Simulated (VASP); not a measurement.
# CO2 (P-3m1) in VASP: further runs

CO2 is run at these levels: PBEsol; tasks: single point, relaxation of cell and atoms.

All numbers are computed with VASP 6.6.1; they aren't measurements. Logs are shortened: lines on timing, memory, paths and dates and some standing lists are left out, and cuts for length are marked.

### 1 The cell of the first run

The structure is trigonal, space group P-3m1 (No. 164). The conventional cell has a = 2.357 Å, b = 2.357 Å, c = 5.445 Å, α = 90.00°, β = 90.00°, γ = 120.00°. Within 2.2 Å of C (site symmetry -3m) lie 6 O at 1.62 Å. Within 2.4 Å of O (site symmetry 3m) lie 3 C at 1.62 Å and 9 O at 2.22 to 2.36 Å.

### 2 Single point, PBEsol

INCAR

```
PREC = Accurate ; ENCUT = 600
EDIFF = 1E-6 ; ISMEAR = 0
SIGMA = 0.02 ; LREAL = False
LASPH = True ; NELM = 120
ALGO = Normal ; ISIF = 2
LWAVE = False ; LCHARG = False
GGA = PS ; NBANDS = 15
GGA_COMPAT = False
```

KPOINTS

```
Automatic mesh
0
Gamma
  11 11 4
```

POSCAR

```
CO2
1.0
    2.3571436227      0.0000000000      0.0000000000
   -1.1785718114      2.0413462576      0.0000000000
    0.0000000000      0.0000000000      5.4446375492
C O
1 2
Direct
    0.0000000000      0.0000000000      0.0000000000
    0.3333333333      0.6666666667      0.1613803370
    0.6666666667      0.3333333333      0.8386196630
```

Potentials or basis: VASP PAW PBE potentials, release 64 (C, O).

On the command line:

```sh
$ cat potpaw_PBE.64/C/POTCAR potpaw_PBE.64/O/POTCAR > POTCAR
$ mpirun -np 1 vasp_std > vasp.out
```

OUTCAR:

```text
PREC = Accurate
   ENCUT = 600
   EDIFF = 1E-6
   ISMEAR = 0
   LREAL = False
   LASPH = True
   NELM = 120
   ISIF = 2
   GGA = PS

 ion  position               nearest neighbor table
   1  0.000  0.000  0.000-   2 1.62   3 1.62   3 1.62   2 1.62   3 1.62   2 1.62
   2  0.333  0.667  0.161-   1 1.62   1 1.62   1 1.62
   3  0.667  0.333  0.839-   1 1.62   1 1.62   1 1.62

  LATTYP: Found a hexagonal cell.
 ALAT       =     2.3571436227
 C/A-ratio  =     2.3098454828

  Lattice vectors:

 A1 = (   2.3571436227,   0.0000000000,   0.0000000000)
 A2 = (  -1.1785718114,   2.0413462576,   0.0000000000)
 A3 = (   0.0000000000,   0.0000000000,   5.4446375492)

Analysis of symmetry for initial positions (statically):
=====================================================================
 Subroutine PRICEL returns:
 Original cell was already a primitive cell.

 Routine SETGRP: Setting up the symmetry group for a
 hexagonal supercell.

 Subroutine GETGRP returns: Found 12 space group operations
 (whereof 12 operations were pure point group operations)
 out of a pool of 24 trial point group operations.

The static configuration has the point symmetry D_3d.

Analysis of symmetry for dynamics (positions and initial velocities):
=====================================================================
 Subroutine PRICEL returns:
 Original cell was already a primitive cell.

 Routine SETGRP: Setting up the symmetry group for a
 hexagonal supercell.

 Subroutine GETGRP returns: Found 12 space group operations
 (whereof 12 operations were pure point group operations)
 out of a pool of 24 trial point group operations.

The dynamic configuration has the point symmetry D_3d.

 Subroutine INISYM returns: Found 12 space group operations
 (whereof 12 operations are pure point group operations),
 and found     1 'primitive' translations

----------------------------------------------------------------------------------------

                                     Primitive cell

  volume of cell :      26.1982

  direct lattice vectors                    reciprocal lattice vectors
     2.357143623  0.000000000  0.000000000     0.424242286  0.244936398  0.000000000
    -1.178571811  2.041346258  0.000000000     0.000000000  0.489872797  0.000000000
     0.000000000  0.000000000  5.444637549     0.000000000  0.000000000  0.183666955

  length of vectors
     2.357143623  2.357143623  5.444637549     0.489872797  0.489872797  0.183666955

  position of ions in fractional coordinates (direct lattice)
     0.000000000  0.000000000  0.000000000
     0.333333333  0.666666667  0.161380337
     0.666666667  0.333333333  0.838619663

  ion indices of the primitive-cell ions
   primitive index   ion index
                 1           1
                 2           2
                 3           3

----------------------------------------------------------------------------------------

 KPOINTS: Automatic mesh

Automatic generation of k-mesh.
 Grid dimensions read from file:
 generate k-points for:   11   11    4

 Generating k-lattice:

  Cartesian coordinates                     Fractional coordinates (reciprocal lattice)
     0.038567481  0.022266945  0.000000000     0.090909091 -0.000000000  0.000000000
     0.000000000  0.044533891  0.000000000     0.000000000  0.090909091  0.000000000
     0.000000000  0.000000000  0.045916739     0.000000000  0.000000000  0.250000000

  Length of vectors
     0.044533891  0.044533891  0.045916739

  Shift w.r.t. Gamma in fractional coordinates (k-lattice)
     0.000000000  0.000000000  0.000000000

 Subroutine IBZKPT returns following result:
 ===========================================

 Found     58 irreducible k-points:

 Following reciprocal coordinates:
            Coordinates               Weight
  0.000000  0.000000  0.000000      1.000000
  0.090909  0.000000  0.000000      6.000000
  0.181818 -0.000000  0.000000      6.000000
  0.272727  0.000000  0.000000      6.000000
  0.363636  0.000000  0.000000      6.000000
  0.454545  0.000000  0.000000      6.000000
[... 16 lines left out ...]
  0.000000  0.272727  0.250000      6.000000
  0.363636  0.000000  0.250000      6.000000
 [... further k-points ...]
   k-points           NKPTS =     58   k-points in BZ     NKDIM =     58   number of bands    NBANDS=     15
   number of dos      NEDOS =    301   number of ions     NIONS =      3
   total plane-waves  NPLWV =  19200
   dimension x,y,z NGX =    20 NGY =   20 NGZ =   48
   dimension x,y,z NGXF=    40 NGYF=   40 NGZF=   96
   ions per type =               1   2
   NGX,Y,Z   is equivalent  to a cutoff of  14.11, 14.11, 14.66 a.u.
   NGXF,Y,Z  is equivalent  to a cutoff of  28.21, 28.21, 29.31 a.u.
 SYSTEM =  unknown system
   PREC   = accura    normal or accurate (medium, high low for compatibility)
   ISTART =      0    job   : 0-new  1-cont  2-samecut
   ICHARG =      2    charge: 1-file 2-atom 10-const
   ISPIN  =      1    spin polarized calculation?
   LNONCOLLINEAR =      F non collinear calculations
   LSORBIT =      F    spin-orbit coupling
   LASPH  =      T    aspherical Exc in radial PAW
   ENCUT  =  600.0 eV  44.10 Ry    6.64 a.u.   4.71  4.71 10.87*2*pi/ulx,y,z
   NELM   =    120;   NELMIN=  2; NELMDL= -5     # of ELM steps
   EDIFF  = 0.1E-05   stopping-criterion for ELM
   LREAL  =      F    real-space projection
[... 7 lines left out ...]
   TEBEG  =    0.0;   TEEND  =   0.0 temperature during run
   PSTRESS=    0.0 pullay stress
   NELECT =      16.0000    total number of electrons
   NUPDOWN=      -1.0000    fix difference up-down
   EMIN   =  10.00;   EMAX   =-10.00  energy-range for DOS
   EFERMI =   0.00;   METHOD = LEGACY
   ISMEAR =     0;   SIGMA  =   0.02  broadening in eV -4-tet -1-fermi 0-gaus
   EFERMI_NEDOS =   21; number of points for ismear=-14 and -15
   IALGO  =     38    algorithm
   IMIX   =      4    mixing-type and parameters
     AMIX     =   0.40;   BMIX     =  1.00
     AMIX_MAG =   1.60;   BMIX_MAG =  1.00
  volume/ion in A,a.u.               =       8.73        58.93
  Fermi-wavevector in a.u.,A,eV,Ry     =   1.388964  2.624761 26.248638  1.929220
  Thomas-Fermi vector in A             =   2.513040
   LORBIT       =      0    0 simple, 1 ext, 2 COOP (PROOUT), +10 PAW based schemes
   GGA     = PS    functional components
   LHFCALC =     F    Hartree Fock is set to
   AEXX    =    0.0000 exact exchange contribution
   IVDW    =     0    specifies the selected vdW correction
   LEPSILON=     F    determine dielectric tensor
   LRPA    =     F    only Hartree local field effects (RPA)
 non-spin polarized calculation
 Gauss-broadening in eV      SIGMA  =   0.02
  energy-cutoff  :      600.00
  volume of cell :       26.20
 maximum number of plane-waves:       897
 NGX is ok and might be reduce to    20

 number of electron      16.0000002 magnetization

 Free energy of the ion-electron system (eV)
  ---------------------------------------------------
  ext. energy  EPLUGINS =         0.00000000
  ---------------------------------------------------
  free energy    TOTEN  =       -19.33810442 eV

  energy without entropy =      -19.33810442  energy(sigma->0) =      -19.33810442

 E-fermi :   1.2811     XC(G=0): -10.2687

 val. band max:        1.1367364974   @ k =   0.1818  -0.0000   0.0000
 cond. band min:       5.8407624859   @ k =   0.4545   0.0000   0.2500
 fundamental gap:      4.7040259885
 Fermi energy:         1.2810943774

 k-point     1 :       0.0000    0.0000    0.0000
  band No.  band energies     occupation
      1     -23.3887      2.00000
      2     -17.9175      2.00000
      3      -5.6147      2.00000
      4      -0.5437      2.00000
      5      -0.5437      2.00000
      6       0.1242      2.00000
      7       0.6711      2.00000
      8       0.6711      2.00000
      9       7.3262      0.00000
     10       7.3786      0.00000
     11       8.2969      0.00000
     12       8.2969      0.00000
     13      11.6942      0.00000
     14      20.2262      0.00000
     15      24.9548      0.00000

 k-point     2 :       0.0909    0.0000    0.0000
  band No.  band energies     occupation
      1     -23.1758      2.00000
      2     -17.7545      2.00000
      3      -5.5063      2.00000
      4      -1.8765      2.00000
      5      -1.1829      2.00000
      6      -0.0034      2.00000
      7       0.3409      2.00000
      8       0.9614      2.00000
      9       7.7003      0.00000
     10       7.9136      0.00000
     11       8.4951      0.00000
     12       8.5808      0.00000
     13      12.0362      0.00000
     14      20.1780      0.00000
     15      23.6603      0.00000

 k-point     3 :       0.1818   -0.0000    0.0000
  band No.  band energies     occupation
      1     -22.5451      2.00000
      2     -17.2987      2.00000
      3      -5.4166      2.00000
      4      -4.2749      2.00000
      5      -2.2526      2.00000
      6      -1.3128      2.00000
      7       0.3911      2.00000
      8       1.1367      2.00000
      9       7.3128      0.00000
     10       8.8209      0.00000
     11       9.2825      0.00000
     12       9.8933      0.00000
     13      12.8720      0.00000
     14      20.1199      0.00000
     15      21.5087      0.00000
[... 343 lines left out ...]
 k-point    23 :       0.0000    0.2727    0.2500
  band No.  band energies     occupation
      1     -21.5253      2.00000
      2     -16.6907      2.00000
      3      -7.3229      2.00000
      4      -5.0179      2.00000
      5      -3.2362      2.00000
      6      -2.5429      2.00000
      7       0.4210      2.00000
      8       1.0403      2.00000
      9       6.7149      0.00000
     10       9.4646      0.00000
     11      10.0657      0.00000
     12      11.5543      0.00000
     13      13.2488      0.00000
     14      19.6721      0.00000
     15      21.3128      0.00000

 k-point    24 :       0.3636    0.0000    0.2500
  band No.  band energies     occupation
      1     -20.2000      2.00000
      2     -16.2831      2.00000
      3      -9.2918      2.00000
      4      -6.2993      2.00000
      5      -3.9593      2.00000
      6      -2.5305      2.00000
      7       0.5813      2.00000
      8       0.8545      2.00000
      9       6.1447      0.00000
     10       9.4992      0.00000
     11      10.6472      0.00000
     12      11.7902      0.00000
     13      15.2593      0.00000
     14      19.4264      0.00000
     15      20.8308      0.00000

 [... further k-points ...]

------------------------ aborting loop because EDIFF is reached ----------------------------------------

  FORCE on cell =-STRESS in cart. coord.  units (eV):
  Direction    XX          YY          ZZ          XY          YZ          ZX
  --------------------------------------------------------------------------------------
  -------------------------------------------------------------------------------------
  Total       -0.4622099     -0.4622099     -0.3897257      0.0000000      0.0000000     -0.0000000
  in kB      -28.2668940    -28.2668940    -23.8340571      0.0000000      0.0000000     -0.0000000
  external PRESSURE =     -26.7892817 kB  Pullay stress =       0.0000000 kB

 VOLUME and BASIS-vectors are now :
 -----------------------------------------------------------------------------
  energy-cutoff  :      600.00
  volume of cell :       26.20
      direct lattice vectors                 reciprocal lattice vectors
     2.357143623  0.000000000  0.000000000     0.424242286  0.244936398  0.000000000
    -1.178571811  2.041346258  0.000000000     0.000000000  0.489872797  0.000000000
     0.000000000  0.000000000  5.444637549     0.000000000  0.000000000  0.183666955

 POSITION                                       TOTAL-FORCE (eV/Angst)
 -----------------------------------------------------------------------------------
      0.00000      0.00000      0.00000        -0.000000      0.000000     -0.000000
     -0.00000      1.36090      0.87866        -0.000000      0.000000     -0.174055
      1.17857      0.68045      4.56598         0.000000     -0.000000      0.174055
 -----------------------------------------------------------------------------------
    total drift:                               -0.000000     -0.000000      0.000000

  FREE ENERGIE OF THE ION-ELECTRON SYSTEM (eV)
  ---------------------------------------------------
  free  energy   TOTEN  =       -19.3381044159 eV

  energy  without entropy=      -19.3381044159  energy(sigma->0) =      -19.33810442
```

It took 27 s on 1 thread of Intel Xeon 8481C, shared host; peak memory 0.15 GiB.

What came out:

```
Free energy            : -19.3381 eV
Pressure               : -2.7 GPa
Largest force          : 0.174 eV/Å
Band gap on the k mesh : 4.70 eV (least direct gap 5.12 eV)
```

Forces in eV/Å, atoms in the order of the input:
```
C    0.000  0.000  0.000
O    0.000  0.000 -0.174
O    0.000  0.000  0.174
```

Levels at points of the mesh, in eV from the valence-band top:
```csv
k point,band 5,band 6,band 7,band 8,band 9,band 10,band 11,band 12
"(0.00, 0.00, 0.00)",-1.68,-1.01,-0.47,-0.47,6.19,6.24,7.16,7.16
"(0.00, 0.00, 0.50)",-1.68,-1.46,-0.46,-0.46,6.24,6.65,7.16,7.16
```

Caveat: the PAW data sets were made with another functional, which shifts forces and pressure a little; this functional lacks dispersion, which binds layers or chains, so the pressure and a relaxed spacing across them are unreliable.

(Part 1 of 2 ends here.)
